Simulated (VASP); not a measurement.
# SnSe (Cmcm) in VASP: single point with HSE06

Aim: the single point of SnSe with HSE06.

Program: VASP 6.6.1. These are calculated values, not measurements. Logs are shortened: lines on timing, memory, paths and dates and some standing lists are left out, and cuts for length are marked.

## Step 1: The cell of the first run

Symmetry: Cmcm, No. 63, orthorhombic system. Conventional cell: a = 4.247 Å, b = 11.808 Å, c = 4.229 Å, α = 90.00°, β = 90.00°, γ = 90.00°. Sn (site symmetry m2m) has 7 Se at 2.70 to 3.84 Å and 2 Sn at 3.65 Å within 3.9 Å. Within 3.6 Å of Se (site symmetry m2m) lie 5 Sn at 2.70 to 3.01 Å.

## Step 2: Single point, HSE06

Contents of POSCAR:

```
SnSe
1.0
    2.1236688901     -5.9040305021      0.0000000000
    2.1236688901      5.9040305021      0.0000000000
    0.0000000000      0.0000000000      4.2288624990
Sn Se
2 2
Direct
    0.8740995155      0.1259004845      0.2500000000
    0.1259004845      0.8740995155      0.7500000000
    0.6451033442      0.3548966558      0.2500000000
    0.3548966558      0.6451033442      0.7500000000
```

Contents of INCAR.step1:

```
ALGO = Normal
EDIFF = 1E-5
ENCUT = 520
GGA = PE
ISIF = 2
ISMEAR = 0
KPAR = 4
LASPH = True
LCHARG = False
LREAL = False
LWAVE = True
NBANDS = 28
NELM = 80
PREC = Accurate
SIGMA = 0.01
```

Contents of INCAR.step2:

```
ALGO = Normal
EDIFF = 1E-6
ENCUT = 520
GGA = PE
HFSCREEN = 0.2079
ISIF = 2
ISMEAR = 0
ISTART = 1
KPAR = 4
LASPH = True
LCHARG = False
LHFCALC = True
LREAL = False
LWAVE = False
NBANDS = 28
NELM = 80
PREC = Accurate
PRECFOCK = Normal
SIGMA = 0.01
```

Contents of KPOINTS:

```
k-points
0
Gamma
  4 4 4
```

Potentials or basis: VASP PAW PBE potentials, release 64 (Sn_d, Se).

The run is started by

```sh
> cat potpaw_PBE.64/Sn_d/POTCAR potpaw_PBE.64/Se/POTCAR > POTCAR
> cp INCAR.step1 INCAR
> mpirun -np 4 vasp_std > vasp.out
> cp INCAR.step2 INCAR
> mpirun -np 4 vasp_std > vasp.out
```

OUTCAR:

```text
EDIFF = 1E-6
   ENCUT = 520
   GGA = PE
   HFSCREEN = 0.2079
   ISIF = 2
   ISMEAR = 0
   ISTART = 1
   LASPH = True
   LHFCALC = True
   LREAL = False
   NELM = 80
   PREC = Accurate
   PRECFOCK = Normal

 ion  position               nearest neighbor table
   1  0.874  0.126  0.250-   3 2.70   4 3.01   4 3.01   4 3.01   4 3.01   2 3.65   2 3.65
   2  0.126  0.874  0.750-   4 2.70   3 3.01   3 3.01   3 3.01   3 3.01   1 3.65   1 3.65
   3  0.645  0.355  0.250-   1 2.70   2 3.01   2 3.01   2 3.01   2 3.01
   4  0.355  0.645  0.750-   2 2.70   1 3.01   1 3.01   1 3.01   1 3.01

  LATTYP: Found a base centered orthorhombic cell.
 ALAT       =     4.2473377802
 B/A-ratio  =     2.7801087682
 C/A-ratio  =     0.9956501502

  Lattice vectors:

 A1 = (   2.1236688901,  -5.9040305021,   0.0000000000)
 A2 = (   2.1236688901,   5.9040305021,   0.0000000000)
 A3 = (   0.0000000000,   0.0000000000,   4.2288624990)

Analysis of symmetry for initial positions (statically):
=====================================================================
 Subroutine PRICEL returns:
 Original cell was already a primitive cell.

 Routine SETGRP: Setting up the symmetry group for a
 base centered orthorhombic supercell.

 Subroutine GETGRP returns: Found  8 space group operations
 (whereof  4 operations were pure point group operations)
 out of a pool of  8 trial point group operations.

The static configuration has the point symmetry C_2h.
 The point group associated with its full space group is D_2h.

Analysis of symmetry for dynamics (positions and initial velocities):
=====================================================================
 Subroutine PRICEL returns:
 Original cell was already a primitive cell.

 Routine SETGRP: Setting up the symmetry group for a
 base centered orthorhombic supercell.

 Subroutine GETGRP returns: Found  8 space group operations
 (whereof  4 operations were pure point group operations)
 out of a pool of  8 trial point group operations.

The dynamic configuration has the point symmetry C_2h.
 The point group associated with its full space group is D_2h.

 Subroutine INISYM returns: Found  8 space group operations
 (whereof  4 operations are pure point group operations),
 and found     1 'primitive' translations

----------------------------------------------------------------------------------------

                                     Primitive cell

  volume of cell :     106.0447

  direct lattice vectors                    reciprocal lattice vectors
     2.123668890 -5.904030502  0.000000000     0.235441599 -0.084687909  0.000000000
     2.123668890  5.904030502  0.000000000     0.235441599  0.084687909  0.000000000
     0.000000000  0.000000000  4.228862499     0.000000000  0.000000000  0.236470209

  length of vectors
     6.274356200  6.274356200  4.228862499     0.250209490  0.250209490  0.236470209

  position of ions in fractional coordinates (direct lattice)
     0.874099515  0.125900485  0.250000000
     0.125900485  0.874099515  0.750000000
     0.645103344  0.354896656  0.250000000
     0.354896656  0.645103344  0.750000000

  ion indices of the primitive-cell ions
   primitive index   ion index
                 1           1
                 2           2
                 3           3
                 4           4

----------------------------------------------------------------------------------------

 KPOINTS: k-points

Automatic generation of k-mesh.
 Grid dimensions read from file:
 generate k-points for:    4    4    4

 Generating k-lattice:

  Cartesian coordinates                     Fractional coordinates (reciprocal lattice)
     0.058860400 -0.021171977  0.000000000     0.250000000  0.000000000  0.000000000
     0.058860400  0.021171977  0.000000000     0.000000000  0.250000000  0.000000000
     0.000000000  0.000000000  0.059117552     0.000000000  0.000000000  0.250000000

  Length of vectors
     0.062552372  0.062552372  0.059117552

  Shift w.r.t. Gamma in fractional coordinates (k-lattice)
     0.000000000  0.000000000  0.000000000

 Subroutine IBZKPT returns following result:
 ===========================================

 Found     21 irreducible k-points:

 Following reciprocal coordinates:
            Coordinates               Weight
  0.000000  0.000000  0.000000      1.000000
  0.250000  0.000000  0.000000      4.000000
  0.500000  0.000000  0.000000      2.000000
  0.250000  0.250000  0.000000      2.000000
  0.500000  0.250000  0.000000      4.000000
 -0.250000  0.250000  0.000000      2.000000
[... 13 lines left out ...]
 -0.250000  0.250000  0.500000      2.000000
  0.500000  0.500000  0.500000      1.000000
   k-points           NKPTS =     21   k-points in BZ     NKDIM =     64   number of bands    NBANDS=     28
   number of dos      NEDOS =    301   number of ions     NIONS =      4
   total plane-waves  NPLWV =  73728
   dimension x,y,z NGX =    48 NGY =   48 NGZ =   32
   dimension x,y,z NGXF=    96 NGYF=   96 NGZF=   64
   ions per type =               2   2
   NGX,Y,Z   is equivalent  to a cutoff of  12.72, 12.72, 12.58 a.u.
   NGXF,Y,Z  is equivalent  to a cutoff of  25.44, 25.44, 25.16 a.u.
 SYSTEM =  unknown system
   PREC   = accura    normal or accurate (medium, high low for compatibility)
   ISTART =      1    job   : 0-new  1-cont  2-samecut
   ICHARG =      0    charge: 1-file 2-atom 10-const
   ISPIN  =      1    spin polarized calculation?
   LNONCOLLINEAR =      F non collinear calculations
   LSORBIT =      F    spin-orbit coupling
   LASPH  =      T    aspherical Exc in radial PAW
   ENCUT  =  520.0 eV  38.22 Ry    6.18 a.u.  11.67 11.67  7.86*2*pi/ulx,y,z
   NELM   =     80;   NELMIN=  2; NELMDL=  0     # of ELM steps
   EDIFF  = 0.1E-05   stopping-criterion for ELM
   LREAL  =      F    real-space projection
   EDIFFG = 0.1E-04   stopping-criterion for IOM
   NSW    =      0    number of steps for IOM
   IBRION =     -1    ionic relax: 0-MD 1-quasi-New 2-CG
   NFREE  =      0    steps in history (QN), initial steepest desc. (CG)
   ISIF   =      2    stress and relaxation
   ISYM   =      3    0-nonsym 1-usesym 2-fastsym
   POTIM  = 0.5000    time-step for ionic-motion
   TEBEG  =    0.0;   TEEND  =   0.0 temperature during run
   PSTRESS=    0.0 pullay stress
   NELECT =      40.0000    total number of electrons
   NUPDOWN=      -1.0000    fix difference up-down
   EMIN   =  10.00;   EMAX   =-10.00  energy-range for DOS
   EFERMI =   0.00;   METHOD = LEGACY
   ISMEAR =     0;   SIGMA  =   0.01  broadening in eV -4-tet -1-fermi 0-gaus
   EFERMI_NEDOS =   21; number of points for ismear=-14 and -15
   IALGO  =     38    algorithm
   IMIX   =      1    mixing-type and parameters
     AMIX     =   0.40;   BMIX     =  1.00
     AMIX_MAG =   1.60;   BMIX_MAG =  1.00
  volume/ion in A,a.u.               =      26.51       178.91
  Fermi-wavevector in a.u.,A,eV,Ry     =   1.182856  2.235274 19.036565  1.399148
  Thomas-Fermi vector in A             =   2.319102
   LORBIT       =      0    0 simple, 1 ext, 2 COOP (PROOUT), +10 PAW based schemes
   GGA     = PE    functional components
   LHFCALC =     T    Hartree Fock is set to
   PRECFOCK=normal    Normal, Fast or Accurate (Low or Medium for compatibility)
   ENCUT4O =  -1.0   cutoff for four orbital integrals eV
   NKREDX  =     1    reduce k-point grid by
   NKREDY  =     1    reduce k-point grid by
   NKREDZ  =     1    reduce k-point grid by
   AEXX    =    0.2500 exact exchange contribution
   HFSCREEN=    0.2079 screening length (either q_TF or 0.3 A-1)
   HFSCREENC=   0.2079 screening length for correlation (either q_TF or 0.3 A-1)
   ENCUTFOCK=  -1.0 apply spherical cutoff to Coloumb kernel
   IVDW    =     0    specifies the selected vdW correction
   LEPSILON=     F    determine dielectric tensor
   LRPA    =     F    only Hartree local field effects (RPA)
 non-spin polarized calculation
 Gauss-broadening in eV      SIGMA  =   0.01
  energy-cutoff  :      520.00
  volume of cell :      106.04
 maximum number of plane-waves:      2896
 NGX is ok and might be reduce to    48

 number of electron      40.0000000 magnetization

 Free energy of the ion-electron system (eV)
  ---------------------------------------------------
  ext. energy  EPLUGINS =         0.00000000
  ---------------------------------------------------
  free energy    TOTEN  =       -19.61486848 eV

  energy without entropy =      -19.61486848  energy(sigma->0) =      -19.61486848

 E-fermi :   5.2000     XC(G=0):  -8.1033

 val. band max:        5.0741285729   @ k =   0.5000   0.0000   0.0000
 cond. band min:       5.9330729399   @ k =   0.5000   0.5000   0.0000
 fundamental gap:      0.8589443670
 Fermi energy:         5.1999836117

 k-point     1 :       0.0000    0.0000    0.0000
  band No.  band energies     occupation
      1     -18.3317      2.00000
      2     -18.3289      2.00000
      3     -18.3252      2.00000
      4     -18.3251      2.00000
      5     -18.3011      2.00000
      6     -18.2911      2.00000
[... 20 lines left out ...]
     27      11.5873      0.00000
     28      12.2788      0.00000

 k-point     2 :       0.2500    0.0000    0.0000
  band No.  band energies     occupation
      1     -18.3322      2.00000
      2     -18.3284      2.00000
      3     -18.3274      2.00000
      4     -18.3239      2.00000
      5     -18.2921      2.00000
      6     -18.2875      2.00000
[... 20 lines left out ...]
     27      11.7342      0.00000
     28      12.8647      0.00000

 k-point     3 :       0.5000    0.0000    0.0000
  band No.  band energies     occupation
      1     -18.3382      2.00000
      2     -18.3326      2.00000
      3     -18.3226      2.00000
      4     -18.3195      2.00000
      5     -18.2838      2.00000
      6     -18.2836      2.00000
[... 20 lines left out ...]
     27      13.6746      0.00000
     28      14.7009      0.00000

 k-point     4 :       0.2500    0.2500    0.0000
  band No.  band energies     occupation
      1     -18.3385      2.00000
      2     -18.3323      2.00000
      3     -18.3225      2.00000
      4     -18.3196      2.00000
      5     -18.2843      2.00000
      6     -18.2838      2.00000
[... 20 lines left out ...]
     27      13.5223      0.00000
     28      13.9467      0.00000

 k-point     5 :       0.5000    0.2500    0.0000
  band No.  band energies     occupation
      1     -18.3345      2.00000
      2     -18.3269      2.00000
      3     -18.3261      2.00000
      4     -18.3238      2.00000
      5     -18.2943      2.00000
      6     -18.2817      2.00000
[... 20 lines left out ...]
     27      11.3289      0.00000
     28      13.4929      0.00000

 k-point     6 :      -0.2500    0.2500    0.0000
  band No.  band energies     occupation
      1     -18.3324      2.00000
      2     -18.3289      2.00000
      3     -18.3285      2.00000
      4     -18.3215      2.00000
      5     -18.3001      2.00000
      6     -18.2860      2.00000
[... 370 lines left out ...]
      5     -18.2865      2.00000
      6     -18.2865      2.00000
[... 20 lines left out ...]
     27      12.7863      0.00000
     28      12.7863      0.00000

 k-point    19 :       0.5000    0.2500    0.5000
  band No.  band energies     occupation
      1     -18.3451      2.00000
      2     -18.3451      2.00000
      3     -18.3135      2.00000
      4     -18.3135      2.00000
      5     -18.2901      2.00000
      6     -18.2901      2.00000
[... 20 lines left out ...]
     27      11.7949      0.00000
     28      11.7949      0.00000

 k-point    20 :      -0.2500    0.2500    0.5000
  band No.  band energies     occupation
      1     -18.3361      2.00000
      2     -18.3361      2.00000
      3     -18.3206      2.00000
      4     -18.3206      2.00000
      5     -18.2898      2.00000
      6     -18.2898      2.00000
[... 20 lines left out ...]
     27      14.5237      0.00000
     28      14.5237      0.00000

 k-point    21 :       0.5000    0.5000    0.5000
  band No.  band energies     occupation
      1     -18.3352      2.00000
      2     -18.3352      2.00000
      3     -18.3202      2.00000
      4     -18.3202      2.00000
      5     -18.2935      2.00000
      6     -18.2935      2.00000
[... 20 lines left out ...]
     27      13.4865      0.00000
     28      13.4865      0.00000

------------------------ aborting loop because EDIFF is reached ----------------------------------------

  FORCE on cell =-STRESS in cart. coord.  units (eV):
  Direction    XX          YY          ZZ          XY          YZ          ZX
  --------------------------------------------------------------------------------------
  -------------------------------------------------------------------------------------
  Total        0.2284073      0.0671790      0.3143039      0.0000000      0.0000000      0.0000000
  in kB        3.4508943      1.0149748      4.7486633      0.0000000      0.0000000      0.0000000
  external PRESSURE =       3.0715108 kB  Pullay stress =       0.0000000 kB

 VOLUME and BASIS-vectors are now :
 -----------------------------------------------------------------------------
  energy-cutoff  :      520.00
  volume of cell :      106.04
      direct lattice vectors                 reciprocal lattice vectors
     2.123668890 -5.904030502  0.000000000     0.235441599 -0.084687909  0.000000000
     2.123668890  5.904030502  0.000000000     0.235441599  0.084687909  0.000000000
     0.000000000  0.000000000  4.228862499     0.000000000  0.000000000  0.236470209

 POSITION                                       TOTAL-FORCE (eV/Angst)
 -----------------------------------------------------------------------------------
      2.12367     -4.41739      1.05722         0.000000      0.058180      0.000000
      2.12367      4.41739      3.17165         0.000000     -0.058180     -0.000000
      2.12367     -1.71339      1.05722         0.000000     -0.047590      0.000000
      2.12367      1.71339      3.17165         0.000000      0.047590     -0.000000
 -----------------------------------------------------------------------------------
    total drift:                                0.000000     -0.000002      0.000001

  FREE ENERGIE OF THE ION-ELECTRON SYSTEM (eV)
  ---------------------------------------------------
  free  energy   TOTEN  =       -19.6148684805 eV

  energy  without entropy=      -19.6148684805  energy(sigma->0) =      -19.61486848
```

Run time: 67 min. Hardware: 4 MPI ranks of AMD EPYC 7R13 (Zen 3), shared host; peak memory 0.41 GiB.

What came out:

```
Free energy            : -19.6149 eV
Pressure               : 0.3 GPa
Largest force          : 0.058 eV/Å
Band gap on the k mesh : 0.86 eV (least direct gap 1.38 eV)
```

Forces on the atoms (eV/Å):
```
Sn   0.000  0.058  0.000
Sn   0.000 -0.058  0.000
Se   0.000 -0.048  0.000
Se   0.000  0.048  0.000
```

Caveat: the PAW data sets were made with another functional, which shifts forces and pressure a little; spin-orbit coupling is left out, which moves the levels of the heavy elements.
